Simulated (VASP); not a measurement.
A run of VASP 6.6.1 is set up as follows.

The input INCAR:

```
PREC = Accurate
ENCUT = 520
EDIFF = 1E-7
ISMEAR = -1
SIGMA = 0.1
LREAL = F
LASPH = T
NELM = 80
ALGO = Normal
ISIF = 2
LWAVE = F
LCHARG = F
GGA = CA
NBANDS = 31
```

Contents of KPOINTS:

```
regular mesh
0
Gamma
  17 17 9
```

The input POSCAR:

```
Yb
1.0
    3.4598253802      0.0000000000      0.0000000000
   -1.7299126901      2.9962966719      0.0000000000
    0.0000000000      0.0000000000      5.6790162826
Yb
2
Direct
    0.3333333333      0.6666666667      0.2500000000
    0.6666666667      0.3333333333      0.7500000000
```

Potentials or basis: VASP PAW PBE potentials, release 64 (Yb).

Launch:

```console
$ cat potpaw_PBE.64/Yb/POTCAR > POTCAR
$ mpirun -np 1 vasp_std > vasp.out
```

Task: Predict the band gap on the k mesh.

Result: Zero (bands 24 and 25 overlap by 0.28 eV).

Task: Predict the pressure.

Result: -0.2 GPa.

Caveat: the PAW data sets were made with another functional, which shifts forces and pressure a little; spin-orbit coupling is left out, which moves the levels of the heavy elements. Spin polarisation is off, so any magnetic state and its effect on volume and gap are missing.

Run time: the LDA single point behind this (2 atoms in its input) took 20 min of wall time on one MPI rank of Intel Xeon 8259CL. The host was shared, so the time is rough.
